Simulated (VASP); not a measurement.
# YTi (P6/mmm) in VASP: further runs, part 2 of 2

VASP 6.6.1.

## (4) Single point, PBE

This run uses another cell than the first one, of 29.04 Å³/atom.

INCAR

```
PREC = Accurate
ENCUT = 550
EDIFF = 1E-6
ISMEAR = 0
SIGMA = 0.1
LREAL = False
LASPH = True
NELM = 300
ALGO = All
ISIF = 2
LWAVE = False
LCHARG = False
GGA = PE
NBANDS = 44
GGA_COMPAT = False
ISEARCH = 1
KPAR = 4
```

KPOINTS

```
regular mesh
0
Gamma
  6 6 8
```

POSCAR

```
YTi
1.0
    6.4225387293      0.0000000000      0.0000000000
   -3.2112693647      5.5620816964      0.0000000000
    0.0000000000      0.0000000000      4.8776539276
Y Ti
3 3
Direct
    0.5000000000      0.0000000000      0.0000000000
    0.5000000000      0.5000000000      0.0000000000
    0.0000000000      0.5000000000      0.0000000000
    0.0000000000      0.0000000000      0.0000000000
    0.3333333333      0.6666666667      0.5000000000
    0.6666666667      0.3333333333      0.5000000000
```

Potentials or basis: VASP PAW PBE potentials, release 64 (Y_sv, Ti_sv).

Run with:

```bash
$ cat potpaw_PBE.64/Y_sv/POTCAR potpaw_PBE.64/Ti_sv/POTCAR > POTCAR
$ mpirun -np 4 vasp_std > vasp.out
```

OUTCAR:

```text
PREC = Accurate
   ENCUT = 550
   EDIFF = 1E-6
   ISMEAR = 0
   LREAL = False
   LASPH = True
   NELM = 300
   ISIF = 2
   GGA = PE

 ion  position               nearest neighbor table
   1  0.500  0.000  0.000-   5 3.06   6 3.06   5 3.06   6 3.06   4 3.21   4 3.21   3 3.21   3 3.21
                             2 3.21   2 3.21
   2  0.500  0.500  0.000-   5 3.06   6 3.06   5 3.06   6 3.06   3 3.21   3 3.21   4 3.21   4 3.21
                             1 3.21   1 3.21
   3  0.000  0.500  0.000-   5 3.06   6 3.06   5 3.06   6 3.06   2 3.21   2 3.21   1 3.21   1 3.21
                             4 3.21   4 3.21
   4  0.000  0.000  0.000-   1 3.21   1 3.21   2 3.21   2 3.21   3 3.21   3 3.21
   5  0.333  0.667  0.500-   3 3.06   3 3.06   1 3.06   1 3.06   2 3.06   2 3.06
   6  0.667  0.333  0.500-   3 3.06   3 3.06   1 3.06   1 3.06   2 3.06   2 3.06

  LATTYP: Found a hexagonal cell.
 ALAT       =     6.4225387293
 C/A-ratio  =     0.7594588578

  Lattice vectors:

 A1 = (   6.4225387293,   0.0000000000,   0.0000000000)
 A2 = (  -3.2112693647,   5.5620816964,   0.0000000000)
 A3 = (   0.0000000000,   0.0000000000,   4.8776539276)

Analysis of symmetry for initial positions (statically):
=====================================================================
 Subroutine PRICEL returns:
 Original cell was already a primitive cell.

 Routine SETGRP: Setting up the symmetry group for a
 hexagonal supercell.

 Subroutine GETGRP returns: Found 24 space group operations
 (whereof 24 operations were pure point group operations)
 out of a pool of 24 trial point group operations.

The static configuration has the point symmetry D_6h.

Analysis of symmetry for dynamics (positions and initial velocities):
=====================================================================
 Subroutine PRICEL returns:
 Original cell was already a primitive cell.

 Routine SETGRP: Setting up the symmetry group for a
 hexagonal supercell.

 Subroutine GETGRP returns: Found 24 space group operations
 (whereof 24 operations were pure point group operations)
 out of a pool of 24 trial point group operations.

The dynamic configuration has the point symmetry D_6h.

 Subroutine INISYM returns: Found 24 space group operations
 (whereof 24 operations are pure point group operations),
 and found     1 'primitive' translations

----------------------------------------------------------------------------------------

                                     Primitive cell

  volume of cell :     174.2429

  direct lattice vectors                    reciprocal lattice vectors
     6.422538729  0.000000000  0.000000000     0.155701669  0.089894401  0.000000000
    -3.211269365  5.562081696  0.000000000     0.000000000  0.179788801  0.000000000
     0.000000000  0.000000000  4.877653928     0.000000000  0.000000000  0.205016595

  length of vectors
     6.422538729  6.422538729  4.877653928     0.179788801  0.179788801  0.205016595

  position of ions in fractional coordinates (direct lattice)
     0.500000000  0.000000000  0.000000000
     0.500000000  0.500000000  0.000000000
     0.000000000  0.500000000  0.000000000
[... 40 lines left out ...]
            Coordinates               Weight
  0.000000  0.000000  0.000000      1.000000
  0.166667 -0.000000  0.000000      6.000000
  0.333333 -0.000000  0.000000      6.000000
  0.500000 -0.000000  0.000000      3.000000
  0.166667  0.166667  0.000000      6.000000
  0.333333  0.166667  0.000000     12.000000
[... 16 lines left out ...]
  0.166667 -0.000000  0.375000     12.000000
  0.333333 -0.000000  0.375000     12.000000
 [... further k-points ...]
   k-points           NKPTS =     35   k-points in BZ     NKDIM =     35   number of bands    NBANDS=     44
   number of dos      NEDOS =    301   number of ions     NIONS =      6
   total plane-waves  NPLWV = 100000
   dimension x,y,z NGX =    50 NGY =   50 NGZ =   40
   dimension x,y,z NGXF=   100 NGYF=  100 NGZF=   80
   ions per type =               3   3
   NGX,Y,Z   is equivalent  to a cutoff of  12.94, 12.94, 13.63 a.u.
   NGXF,Y,Z  is equivalent  to a cutoff of  25.88, 25.88, 27.27 a.u.
 SYSTEM =  unknown system
   PREC   = accura    normal or accurate (medium, high low for compatibility)
   ISTART =      0    job   : 0-new  1-cont  2-samecut
   ICHARG =      2    charge: 1-file 2-atom 10-const
   ISPIN  =      1    spin polarized calculation?
   LNONCOLLINEAR =      F non collinear calculations
   LSORBIT =      F    spin-orbit coupling
   LASPH  =      T    aspherical Exc in radial PAW
   ENCUT  =  550.0 eV  40.42 Ry    6.36 a.u.  12.28 12.28  9.33*2*pi/ulx,y,z
   NELM   =    300;   NELMIN=  2; NELMDL= -5     # of ELM steps
   EDIFF  = 0.1E-05   stopping-criterion for ELM
   LREAL  =      F    real-space projection
   EDIFFG = 0.1E-04   stopping-criterion for IOM
   NSW    =      0    number of steps for IOM
   IBRION =     -1    ionic relax: 0-MD 1-quasi-New 2-CG
   NFREE  =      0    steps in history (QN), initial steepest desc. (CG)
   ISIF   =      2    stress and relaxation
   ISYM   =      2    0-nonsym 1-usesym 2-fastsym
   POTIM  = 0.5000    time-step for ionic-motion
   TEBEG  =    0.0;   TEEND  =   0.0 temperature during run
   PSTRESS=    0.0 pullay stress
   NELECT =      69.0000    total number of electrons
   NUPDOWN=      -1.0000    fix difference up-down
   EMIN   =  10.00;   EMAX   =-10.00  energy-range for DOS
   EFERMI =   0.00;   METHOD = LEGACY
   ISMEAR =     0;   SIGMA  =   0.10  broadening in eV -4-tet -1-fermi 0-gaus
   EFERMI_NEDOS =   21; number of points for ismear=-14 and -15
   IALGO  =     58    algorithm
   IMIX   =      4    mixing-type and parameters
     AMIX     =   0.40;   BMIX     =  1.00
     AMIX_MAG =   1.60;   BMIX_MAG =  1.00
  volume/ion in A,a.u.               =      29.04       195.97
  Fermi-wavevector in a.u.,A,eV,Ry     =   1.202189  2.271808 19.663942  1.445259
  Thomas-Fermi vector in A             =   2.337977
   LORBIT       =      0    0 simple, 1 ext, 2 COOP (PROOUT), +10 PAW based schemes
   GGA     = PE    functional components
   LHFCALC =     F    Hartree Fock is set to
   AEXX    =    0.0000 exact exchange contribution
   IVDW    =     0    specifies the selected vdW correction
   LEPSILON=     F    determine dielectric tensor
   LRPA    =     F    only Hartree local field effects (RPA)
 non-spin polarized calculation
 Gauss-broadening in eV      SIGMA  =   0.10
  energy-cutoff  :      550.00
  volume of cell :      174.24
 maximum number of plane-waves:      5142
 NGX is ok and might be reduce to    50

 number of electron      69.0000002 magnetization

 Free energy of the ion-electron system (eV)
  ---------------------------------------------------
  ext. energy  EPLUGINS =         0.00000000
  ---------------------------------------------------
  free energy    TOTEN  =       -35.86238598 eV

  energy without entropy =      -35.76451067  energy(sigma->0) =      -35.81344832

 E-fermi :   3.4548     XC(G=0):  -9.4069

 val. band max:        3.4528020580   @ k =   0.1667   0.1667   0.5000
 cond. band min:       3.4556580837   @ k =   0.3333   0.1667   0.2500
 fundamental gap:      0.0028560258
 Fermi energy:         3.4547984111

 k-point     1 :       0.0000    0.0000    0.0000
  band No.  band energies     occupation
      1     -53.9314      2.00000
      2     -53.6322      2.00000
      3     -53.6297      2.00000
      4     -38.4281      2.00000
      5     -38.3039      2.00000
      6     -38.3039      2.00000
[... 1117 lines left out ...]
     43       4.7023      0.00000
     44       5.0458      0.00000

 [... further k-points ...]

------------------------ aborting loop because EDIFF is reached ----------------------------------------

  FORCE on cell =-STRESS in cart. coord.  units (eV):
  Direction    XX          YY          ZZ          XY          YZ          ZX
  --------------------------------------------------------------------------------------
  -------------------------------------------------------------------------------------
  Total       -0.1301449     -0.1301449     -0.0955815      0.0000000      0.0000000      0.0000000
  in kB       -1.1966923     -1.1966923     -0.8788795      0.0000000      0.0000000      0.0000000
  external PRESSURE =      -1.0907547 kB  Pullay stress =       0.0000000 kB

 VOLUME and BASIS-vectors are now :
 -----------------------------------------------------------------------------
  energy-cutoff  :      550.00
  volume of cell :      174.24
      direct lattice vectors                 reciprocal lattice vectors
     6.422538729  0.000000000  0.000000000     0.155701669  0.089894401  0.000000000
    -3.211269365  5.562081696  0.000000000     0.000000000  0.179788801  0.000000000
     0.000000000  0.000000000  4.877653928     0.000000000  0.000000000  0.205016595

 POSITION                                       TOTAL-FORCE (eV/Angst)
 -----------------------------------------------------------------------------------
      3.21127      0.00000      0.00000        -0.000000      0.000000      0.000000
      1.60563      2.78104      0.00000         0.000000      0.000000      0.000000
     -1.60563      2.78104      0.00000        -0.000000      0.000000      0.000000
      0.00000      0.00000      0.00000        -0.000000      0.000000      0.000000
     -0.00000      3.70805      2.43883        -0.000000     -0.000000      0.000000
      3.21127      1.85403      2.43883         0.000000      0.000000      0.000000
 -----------------------------------------------------------------------------------
    total drift:                                0.000000      0.000000     -0.000000

  FREE ENERGIE OF THE ION-ELECTRON SYSTEM (eV)
  ---------------------------------------------------
  free  energy   TOTEN  =       -35.8623859776 eV

  energy  without entropy=      -35.7645124296  energy(sigma->0) =      -35.81344920
```

OSZICAR:

```text
N       E                     dE             d eps       ncg     rms           ort
DAV:   1     0.762124338039E+03    0.76212E+03   -0.36524E+04  1540   0.176E+03
DAV:   2     0.535301203252E+02   -0.70859E+03   -0.69703E+03  1540   0.518E+02
DAV:   3    -0.298727957182E+02   -0.83403E+02   -0.80267E+02  1540   0.140E+02
DAV:   4    -0.416473946385E+02   -0.11775E+02   -0.11477E+02  1540   0.434E+01
[... 12 lines left out ...]
CGA:  63    -0.358623805280E+02   -0.26794E-05   -0.26862E-05  1540   0.889E-05   0.282E-06
CGA:  64    -0.358623827592E+02   -0.22312E-05   -0.22395E-05  1540   0.221E-04  -0.239E-06
CGA:  65    -0.358623838792E+02   -0.11200E-05   -0.11184E-05  1540   0.548E-05  -0.203E-06
CGA:  66    -0.358623856317E+02   -0.17525E-05   -0.17604E-05  1540   0.307E-05  -0.879E-07
CGA:  67    -0.358623859776E+02   -0.34589E-06   -0.34532E-06  1540   0.619E-05   0.424E-08
   1 F= -.35862386E+02 E0= -.35813449E+02  d E =-.978735E-01
```

Run time: 4.1 min. Hardware: 4 MPI ranks of Intel Xeon Platinum 8488C (Sapphire Rapids), shared host; peak memory 0.7 GiB.

Results:

| Property | Result |
| --- | --- |
| Free energy | -35.8624 eV |
| Pressure | -0.1 GPa |
| Band gap on the k mesh | zero (an odd number of electrons rules out a gap without spin polarisation) |

Levels at points of the mesh, in eV from the Fermi level:
```
           k point  band 30  band 31  band 32  band 33  band 34  band 35  band 36  band 37  band 38  band 39
(0.00, 0.00, 0.00)    -0.72    -0.72    -0.48    -0.48    -0.33    -0.08     0.11     0.11     0.56     0.56
(0.50, 0.00, 0.00)    -0.51    -0.47    -0.24    -0.19    -0.13    -0.07    -0.07     0.02     0.08     0.45
(0.00, 0.00, 0.50)    -1.44    -1.05    -1.05     0.10     0.10     0.46     0.46     0.53     0.61     0.61
(0.50, 0.00, 0.50)    -0.76    -0.60    -0.13    -0.10    -0.09     0.00     0.14     0.25     0.37     0.54
```

## (5) Summary

| cell | k mesh | gap on the mesh (eV) | pressure (GPa) |
| --- | --- | --- | --- |
| a = 5.529, b = 5.529, c = 4.461 Å, angles 90.0, 90.0, 120.0°, 6 atoms | 6 × 6 × 4 | none | 26.2 |
| a = 6.393, b = 6.393, c = 4.905 Å, angles 90.0, 90.0, 120.0°, 6 atoms | 6 × 6 × 4 | none | 0.1 |
| a = 6.423, b = 6.423, c = 4.878 Å, angles 90.0, 90.0, 120.0°, 6 atoms | 6 × 6 × 8 | none | -0.1 |

Alike in all rows: task single point; level PBE; potentials or basis VASP PAW PBE potentials, release 64 (Y_sv, Ti_sv); no spin polarisation; cutoff (eV) 550; smearing gaussian 0.1 eV.

Caveats: the stress differs along the axes, from 22 to 28 GPa (at least some runs).

Absolute energies hang on the potentials; compare differences alone.

The gap in the log of VASP goes by the Fermi energy; the results here count the filled bands.